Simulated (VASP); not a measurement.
# LiW3 (P-3m1) in VASP: single point with PBE

Aim: the single point of LiW3 with PBE.

Everything below comes from runs of VASP 6.6.1. Logs are shortened: lines on timing, memory, paths and dates and some standing lists are left out, and cuts for length are marked.

**1. The cell of the first run**

Symmetry: P-3m1, No. 164, trigonal system. The conventional cell has a = 2.508 Å, b = 2.508 Å, c = 7.698 Å, α = 90.00°, β = 90.00°, γ = 120.00°. Within 3.2 Å of Li (site symmetry -3m) lie 6 W at 2.45 Å and 6 Li at 2.51 Å. Within 3.1 Å of W (site symmetry -3m) lie 12 W at 2.37 to 2.51 Å. Within 3.1 Å of W (site symmetry 3m) lie 9 W at 2.37 to 2.51 Å and 3 Li at 2.45 Å.

The cell was generated, and may not be a known phase.

**2. Single point, PBE**

File INCAR:

```
SYSTEM = LiW3
  ALGO = Normal
  EDIFF = 1E-6
  ENCUT = 750
  GGA = PE
  GGA_COMPAT = .False.
  ISIF = 2
  ISMEAR = 0
  LASPH = .True.
  LCHARG = .False.
  LREAL = .False.
  LWAVE = .False.
  NBANDS = 30
  NELM = 120
  PREC = Accurate
  SIGMA = 0.1
```

File KPOINTS:

```
k-points
0
Gamma
  6 6 2
  0 0 0
```

File POSCAR:

```
LiW3
1.0
    2.5083747600      0.0000000000      0.0000000000
   -1.2541873800      2.1723162600      0.0000000000
    0.0000000000      0.0000000000      7.6983784000
Li W
1 3
Direct
    0.0000000000      0.0000000000      0.5000000000
    0.0000000000      0.0000000000      0.0000000000
    0.3333333300      0.6666666700      0.2430066800
    0.6666666700      0.3333333300      0.7569933200
```

Potentials or basis: VASP PAW PBE potentials, release 64 (Li_sv, W_sv).

Command:

```bash
$ cat potpaw_PBE.64/Li_sv/POTCAR potpaw_PBE.64/W_sv/POTCAR > POTCAR
$ mpirun -np 1 vasp_std > vasp.out
```

OUTCAR:

```text
SYSTEM = LiW3
   EDIFF = 1E-6
   ENCUT = 750
   GGA = PE
   ISIF = 2
   ISMEAR = 0
   LASPH = .True.
   LREAL = .False.
   NELM = 120
   PREC = Accurate

 ion  position               nearest neighbor table
   1  0.000  0.000  0.500-   3 2.45   4 2.45   3 2.45   4 2.45   4 2.45   3 2.45
   2  0.000  0.000  0.000-   3 2.37   4 2.37   3 2.37   4 2.37   4 2.37   3 2.37   4 3.45   3 3.45
                             3 3.45   4 3.45   3 3.45   4 3.45
   3  0.333  0.667  0.243-   2 2.37   2 2.37   2 2.37   1 2.45   1 2.45   1 2.45   2 3.45   2 3.45
                             2 3.45
   4  0.667  0.333  0.757-   2 2.37   2 2.37   2 2.37   1 2.45   1 2.45   1 2.45   2 3.45   2 3.45
                             2 3.45

  LATTYP: Found a hexagonal cell.
 ALAT       =     2.5083747600
 C/A-ratio  =     3.0690702692

  Lattice vectors:

 A1 = (   2.5083747600,   0.0000000000,   0.0000000000)
 A2 = (  -1.2541873800,   2.1723162600,   0.0000000000)
 A3 = (   0.0000000000,   0.0000000000,   7.6983784000)

Analysis of symmetry for initial positions (statically):
=====================================================================
 Subroutine PRICEL returns:
 Original cell was already a primitive cell.

 Routine SETGRP: Setting up the symmetry group for a
 hexagonal supercell.

 Subroutine GETGRP returns: Found 12 space group operations
 (whereof 12 operations were pure point group operations)
 out of a pool of 24 trial point group operations.

The static configuration has the point symmetry D_3d.

Analysis of symmetry for dynamics (positions and initial velocities):
=====================================================================
 Subroutine PRICEL returns:
 Original cell was already a primitive cell.

 Routine SETGRP: Setting up the symmetry group for a
 hexagonal supercell.

 Subroutine GETGRP returns: Found 12 space group operations
 (whereof 12 operations were pure point group operations)
 out of a pool of 24 trial point group operations.

The dynamic configuration has the point symmetry D_3d.

 Subroutine INISYM returns: Found 12 space group operations
 (whereof 12 operations are pure point group operations),
 and found     1 'primitive' translations

----------------------------------------------------------------------------------------

                                     Primitive cell

  volume of cell :      41.9483

  direct lattice vectors                    reciprocal lattice vectors
     2.508374760  0.000000000  0.000000000     0.398664512  0.230169064  0.000000000
    -1.254187380  2.172316260  0.000000000     0.000000000  0.460338128  0.000000000
     0.000000000  0.000000000  7.698378400     0.000000000  0.000000000  0.129897486

  length of vectors
     2.508374760  2.508374756  7.698378400     0.460338127  0.460338128  0.129897486

  position of ions in fractional coordinates (direct lattice)
     0.000000000  0.000000000  0.500000000
     0.000000000  0.000000000  0.000000000
     0.333333330  0.666666670  0.243006680
     0.666666670  0.333333330  0.756993320

  ion indices of the primitive-cell ions
   primitive index   ion index
                 1           1
                 2           2
                 3           3
                 4           4

----------------------------------------------------------------------------------------

 KPOINTS: k-points

Automatic generation of k-mesh.
 Grid dimensions read from file:
 generate k-points for:    6    6    2

 Generating k-lattice:

  Cartesian coordinates                     Fractional coordinates (reciprocal lattice)
     0.066444085  0.038361511  0.000000000     0.166666667  0.000000000  0.000000000
     0.000000000  0.076723021  0.000000000     0.000000000  0.166666667  0.000000000
     0.000000000  0.000000000  0.064948743     0.000000000  0.000000000  0.500000000

  Length of vectors
     0.076723021  0.076723021  0.064948743

  Shift w.r.t. Gamma in fractional coordinates (k-lattice)
     0.000000000  0.000000000  0.000000000

 Subroutine IBZKPT returns following result:
 ===========================================

 Found     14 irreducible k-points:

 Following reciprocal coordinates:
            Coordinates               Weight
  0.000000  0.000000  0.000000      1.000000
  0.166667  0.000000  0.000000      6.000000
  0.333333  0.000000  0.000000      6.000000
  0.500000  0.000000  0.000000      3.000000
  0.166667  0.166667  0.000000      6.000000
  0.333333  0.166667  0.000000     12.000000
  0.333333  0.333333  0.000000      2.000000
  0.000000  0.000000  0.500000      1.000000
  0.166667  0.000000  0.500000      6.000000
  0.333333  0.000000  0.500000      6.000000
  0.500000  0.000000  0.500000      3.000000
  0.166667  0.166667  0.500000      6.000000
  0.333333  0.166667  0.500000     12.000000
  0.333333  0.333333  0.500000      2.000000
   k-points           NKPTS =     14   k-points in BZ     NKDIM =     14   number of bands    NBANDS=     30
   number of dos      NEDOS =    301   number of ions     NIONS =      4
   total plane-waves  NPLWV =  40320
   dimension x,y,z NGX =    24 NGY =   24 NGZ =   70
   dimension x,y,z NGXF=    48 NGYF=   48 NGZF=  140
   ions per type =               1   3
   NGX,Y,Z   is equivalent  to a cutoff of  15.91, 15.91, 15.12 a.u.
   NGXF,Y,Z  is equivalent  to a cutoff of  31.81, 31.81, 30.23 a.u.
 SYSTEM =  LiW3
   PREC   = accura    normal or accurate (medium, high low for compatibility)
   ISTART =      0    job   : 0-new  1-cont  2-samecut
   ICHARG =      2    charge: 1-file 2-atom 10-const
   ISPIN  =      1    spin polarized calculation?
   LNONCOLLINEAR =      F non collinear calculations
   LSORBIT =      F    spin-orbit coupling
   LASPH  =      T    aspherical Exc in radial PAW
   ENCUT  =  750.0 eV  55.12 Ry    7.42 a.u.   5.60  5.60 17.19*2*pi/ulx,y,z
   NELM   =    120;   NELMIN=  2; NELMDL= -5     # of ELM steps
   EDIFF  = 0.1E-05   stopping-criterion for ELM
   LREAL  =      F    real-space projection
   EDIFFG = 0.1E-04   stopping-criterion for IOM
   NSW    =      0    number of steps for IOM
   IBRION =     -1    ionic relax: 0-MD 1-quasi-New 2-CG
   NFREE  =      0    steps in history (QN), initial steepest desc. (CG)
   ISIF   =      2    stress and relaxation
   ISYM   =      2    0-nonsym 1-usesym 2-fastsym
   POTIM  = 0.5000    time-step for ionic-motion
   TEBEG  =    0.0;   TEEND  =   0.0 temperature during run
   PSTRESS=    0.0 pullay stress
   NELECT =      45.0000    total number of electrons
   NUPDOWN=      -1.0000    fix difference up-down
   EMIN   =  10.00;   EMAX   =-10.00  energy-range for DOS
   EFERMI =   0.00;   METHOD = LEGACY
   ISMEAR =     0;   SIGMA  =   0.10  broadening in eV -4-tet -1-fermi 0-gaus
   EFERMI_NEDOS =   21; number of points for ismear=-14 and -15
   IALGO  =     38    algorithm
   IMIX   =      4    mixing-type and parameters
     AMIX     =   0.40;   BMIX     =  1.00
     AMIX_MAG =   1.60;   BMIX_MAG =  1.00
  volume/ion in A,a.u.               =      10.49        70.77
  Fermi-wavevector in a.u.,A,eV,Ry     =   1.675872  3.166938 38.212586  2.808546
  Thomas-Fermi vector in A             =   2.760414
   LORBIT       =      0    0 simple, 1 ext, 2 COOP (PROOUT), +10 PAW based schemes
   GGA     = PE    functional components
   LHFCALC =     F    Hartree Fock is set to
   AEXX    =    0.0000 exact exchange contribution
   IVDW    =     0    specifies the selected vdW correction
   LEPSILON=     F    determine dielectric tensor
   LRPA    =     F    only Hartree local field effects (RPA)
 non-spin polarized calculation
 Gauss-broadening in eV      SIGMA  =   0.10
  energy-cutoff  :      750.00
  volume of cell :       41.95
 maximum number of plane-waves:      1990
 NGX is ok and might be reduce to    24

 number of electron      45.0000000 magnetization

 Free energy of the ion-electron system (eV)
  ---------------------------------------------------
  ext. energy  EPLUGINS =         0.00000000
  ---------------------------------------------------
  free energy    TOTEN  =       -27.75086374 eV

  energy without entropy =      -27.74596686  energy(sigma->0) =      -27.74841530

 E-fermi :  14.0651     XC(G=0): -14.4517

 val. band max:       14.0068276053   @ k =   0.0000   0.0000   0.0000
 cond. band min:      14.1073708289   @ k =   0.5000   0.0000   0.5000
 fundamental gap:      0.1005432237
 Fermi energy:        14.0650625088

 k-point     1 :       0.0000    0.0000    0.0000
  band No.  band energies     occupation
      1     -59.5088      2.00000
      2     -59.2820      2.00000
      3     -58.6719      2.00000
      4     -31.0845      2.00000
      5     -25.8850      2.00000
      6     -24.0336      2.00000
[... 22 lines left out ...]
     29      17.9869      0.00000
     30      17.9869      0.00000

 k-point     2 :       0.1667    0.0000    0.0000
  band No.  band energies     occupation
      1     -59.3813      2.00000
      2     -59.1912      2.00000
      3     -58.6173      2.00000
      4     -31.0537      2.00000
      5     -25.6555      2.00000
      6     -24.2267      2.00000
[... 22 lines left out ...]
     29      18.7690      0.00000
     30      19.4220      0.00000

 k-point     3 :       0.3333    0.0000    0.0000
  band No.  band energies     occupation
      1     -59.1048      2.00000
      2     -59.0065      2.00000
      3     -58.5230      2.00000
      4     -30.9923      2.00000
      5     -25.5027      2.00000
      6     -25.2095      2.00000
[... 22 lines left out ...]
     29      20.3785      0.00000
     30      20.7265      0.00000

 k-point     4 :       0.5000    0.0000    0.0000
  band No.  band energies     occupation
      1     -58.9482      2.00000
      2     -58.9127      2.00000
      3     -58.4906      2.00000
      4     -30.9618      2.00000
      5     -25.9766      2.00000
      6     -25.6274      2.00000
[... 286 lines left out ...]
     29      19.8649      0.00000
     30      20.5940      0.00000

 k-point    13 :       0.3333    0.1667    0.5000
  band No.  band energies     occupation
      1     -58.9498      2.00000
      2     -58.9126      2.00000
      3     -58.4892      2.00000
      4     -30.9616      2.00000
      5     -25.6320      2.00000
      6     -25.3667      2.00000
[... 22 lines left out ...]
     29      22.4828      0.00000
     30      23.4699      0.00000

 k-point    14 :       0.3333    0.3333    0.5000
  band No.  band energies     occupation
      1     -58.8652      2.00000
      2     -58.8652      2.00000
      3     -58.4786      2.00000
      4     -30.9462      2.00000
      5     -25.2907      2.00000
      6     -25.0812      2.00000
[... 22 lines left out ...]
     29      21.3908      0.00000
     30      21.3908      0.00000

------------------------ aborting loop because EDIFF is reached ----------------------------------------

  FORCE on cell =-STRESS in cart. coord.  units (eV):
  Direction    XX          YY          ZZ          XY          YZ          ZX
  --------------------------------------------------------------------------------------
  -------------------------------------------------------------------------------------
  Total       54.2439494     54.2439492     53.0360539      0.0000000      0.0000000      0.0000000
  in kB     2071.7967876   2071.7967793   2025.6623506      0.0000000      0.0000000      0.0000000
  external PRESSURE =    2056.4186392 kB  Pullay stress =       0.0000000 kB

 VOLUME and BASIS-vectors are now :
 -----------------------------------------------------------------------------
  energy-cutoff  :      750.00
  volume of cell :       41.95
      direct lattice vectors                 reciprocal lattice vectors
     2.508374760  0.000000000  0.000000000     0.398664512  0.230169064  0.000000000
    -1.254187380  2.172316260  0.000000000     0.000000000  0.460338128  0.000000000
     0.000000000  0.000000000  7.698378400     0.000000000  0.000000000  0.129897486

 POSITION                                       TOTAL-FORCE (eV/Angst)
 -----------------------------------------------------------------------------------
      0.00000      0.00000      3.84919         0.000000      0.000000      0.000000
      0.00000      0.00000      0.00000         0.000000      0.000000      0.000000
     -0.00000      1.44821      1.87076        -0.000000     -0.000000      9.320413
      1.25419      0.72411      5.82762         0.000000      0.000000     -9.320413
 -----------------------------------------------------------------------------------
    total drift:                               -0.000000      0.000000      0.000000

  FREE ENERGIE OF THE ION-ELECTRON SYSTEM (eV)
  ---------------------------------------------------
  free  energy   TOTEN  =       -27.7508637443 eV

  energy  without entropy=      -27.7459668595  energy(sigma->0) =      -27.74841530
```

Wall time 50 s (1 thread of Intel Xeon 8481C, shared host); peak memory 0.2 GiB.

Results:

```
Free energy            : -27.7509 eV
Pressure               : 205.6 GPa
Largest force          : 9.320 eV/Å
Band gap on the k mesh : zero (an odd number of electrons rules out a gap without spin polarisation)
```

Forces in eV/Å, atoms in the order of the input:
```
Li   0.000  0.000  0.000
W    0.000  0.000  0.000
W    0.000  0.000  9.320
W    0.000  0.000 -9.320
```

Caveat: the k points lie up to 0.48 Å⁻¹ apart, too coarse for converged energies and pressures of a metal; spin-orbit coupling is left out, which moves the levels of the heavy elements; forces of over 1 eV/Å act on the atoms, so gaps and moduli don't describe the material at rest.

The gap in the log of VASP goes by the Fermi energy; the results here count the filled bands.